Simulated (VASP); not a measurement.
Mg7Se:

```
Mg Se
1.0
     5.34567    0.00000    0.00000
    -2.67284    4.62949    0.00000
     0.00000    0.00000    7.07405
Mg Se
7 1
Direct
  0.52777 0.00000 0.71087
  0.00000 0.52777 0.71087
  0.47223 0.47223 0.71087
  0.52777 0.00000 0.28913
  0.00000 0.52777 0.28913
  0.47223 0.47223 0.28913
  0.00000 0.00000 0.00000
  0.00000 0.00000 0.50000
```

The cell was generated, and may not be a known phase.

- Program: VASP 6.6.1
- Task: relaxation of cell and atoms
- Functional: PBE
- Potentials or basis: VASP PAW PBE potentials, release 64 (Mg, Se)
- Cutoff: 600 eV
- k mesh: 4 × 4 × 3
- Occupations: gaussian, width 0.2 eV
- Spin: no spin polarisation

At the start: pressure 8.2 GPa; volume 21.88 Å³/atom.

Question: Where does the relaxation end?

Answer: Over 14 steps the energy falls by 277.2 meV/atom and the volume is 23.49 Å³/atom (+7.3 %); space group P-62m (No. 189, to 0.1 Å) before and after.

The path:
| step | energy change (eV) | largest force (eV/Å) | pressure (GPa) | volume (Å³) |
| --- | --- | --- | --- | --- |
| 1 | 0.0000 | 0.5533 | 8.15 | 175.07 |
| 2 | -1.2238 | 0.4831 | -0.04 | 204.38 |
| 3 | -1.2616 | 0.4691 | -1.60 | 214.02 |
| 4 | -1.2642 | 0.4724 | -1.30 | 211.93 |
| 5 | -1.4400 | 0.5185 | -1.28 | 207.68 |
| 6 | -1.9011 | 0.6545 | -0.74 | 194.58 |
| 7 | -0.7157 | 0.2183 | 6.76 | 166.70 |
| 8 | -1.8753 | 0.8095 | -0.11 | 190.25 |
| 9 | -1.8850 | 0.7632 | 1.07 | 183.01 |
| 10 | -1.9036 | 0.7935 | 0.60 | 185.43 |
| 11 | -2.0173 | 0.5497 | 0.73 | 183.81 |
| 12 | -2.0767 | 0.1110 | 1.19 | 181.19 |
| 13 | -2.1585 | 0.0674 | 0.61 | 183.76 |
| 14 | -2.2177 | 0.0469 | -0.10 | 187.93 |

Final structure:
```xyz
8
Lattice="5.9515 0.0000 0.0000 -2.9758 5.1542 0.0000 0.0000 0.0000 6.1265" Properties=species:S:1:pos:R:3 pbc="T T T"
Mg    3.2266    0.0000    4.6020
Mg   -1.6133    2.7943    4.6020
Mg    1.3625    2.3599    4.6020
Mg    3.2266    0.0000    1.5245
Mg   -1.6133    2.7943    1.5245
Mg    1.3625    2.3599    1.5245
Mg    0.0000    0.0000    0.0000
Se    0.0000    0.0000    3.0632
```

Caveat: the relaxation stopped at a loose force limit of 0.08 eV/Å, so its end isn't a converged minimum.

Cost: the PBE cell relaxation behind this (8 atoms in its input) took 9.4 min of wall time on one MPI rank of Intel Xeon (Emerald Rapids). The command was `mpirun -np 1 vasp_std > vasp.out`. The host was shared with other jobs.
